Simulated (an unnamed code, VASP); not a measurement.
Hf5Ta in VASP and in the unnamed code

File INCAR:

```
PREC = Accurate ; ENCUT = 520
EDIFF = 1E-7 ; ISMEAR = -1
SIGMA = 0.05 ; LREAL = F
LASPH = T ; NELM = 100
ALGO = Normal ; ISIF = 2
LWAVE = F ; LCHARG = T
LDIPOL = T ; IDIPOL = 3
DIPOL = 0.5 0.5 0.500 ; LELF = T
LVHAR = T ; LVACPOTAV = T
NBANDS = 40
```

The input KPOINTS:

```
regular mesh
0
Gamma
  12 8 1
```

The input POSCAR:

```
Hf5Ta
1.0
    3.1189746401      0.0000000000      0.0000000000
    0.0000000000      4.9420572749      0.0000000000
    0.0000000000      0.0000000000     22.3026000000
Hf Ta
5 1
Direct
    0.7500000000      0.7500000000      0.3631568204
    0.2500000000      0.2500000000      0.4027226110
    0.7500000000      0.2500000000      0.5226598223
    0.7500000000      0.7500000000      0.5972774648
    0.2500000000      0.2500000000      0.6368431251
    0.2500000000      0.7500000000      0.4773401564
```

Input for the unnamed code:

```yaml
crystal:
  lattice:
    - [3.1189746401, 0.0, 0.0]
    - [0.0, 4.9420572749, 0.0]
    - [0.0, 0.0, 22.3026]
  atoms:
    - { symbol: Hf, position: [0.75, 0.75, 0.3631568204] }
    - { symbol: Hf, position: [0.25, 0.25, 0.402722611] }
    - { symbol: Ta, position: [0.25, 0.75, 0.4773401564] }
    - { symbol: Hf, position: [0.75, 0.25, 0.5226598223] }
    - { symbol: Hf, position: [0.75, 0.75, 0.5972774648] }
    - { symbol: Hf, position: [0.25, 0.25, 0.6368431251] }
kpoints:
  mp_grid: { grid: [12, 8, 1] }
scf:
  occupations: { method: fermi_dirac, width: 0.05 }
hamiltonian:
  xc: lda
  pseudopotentials: { kind: all_electron, lapw: { basis_error: 0.001 } }
output:
  forces: true
  stress: true
  eigenvalues: true
efield:
  axis: 3
  amplitude: 0
  dipole_correction: true
```

Alike in both runs: task single point; functional LDA; k mesh 12 × 8 × 1; occupations fermi-dirac, width 0.05 eV; no spin polarisation.

|  | VASP | unnamed code |
| --- | --- | --- |
| version | VASP 6.6.1 | unnamed code |
| potentials or method | VASP PAW LDA potentials, release 64 (Hf_pv, Ta_pv), cutoff 520 eV | all-electron LAPW, scalar-relativistic |

```tsv
	VASP	unnamed code	unnamed code less VASP
rms of the force components (eV/Å)	0.253	0.253	-0.0008
```

LDA's correlation is that of Perdew and Zunger in VASP and of Perdew and Wang (1992) in the unnamed code. The unnamed code ran all-electron here, and VASP with PAW potentials.

Neither program's run includes spin-orbit coupling.

Time and hardware:

- unnamed code: 209 s of wall time on 2 threads of an Intel Xeon 6975P-C (Granite Rapids), started by `dft run input.yaml --threads 2 --pin off --max-ram 4096MiB --backend cpu --events-out ev --progress --plain --runs-dir out`.

Each run was timed once on a host shared with other jobs, which can slow it. A run may also have computed things that aren't shown. The unnamed code was a development build.
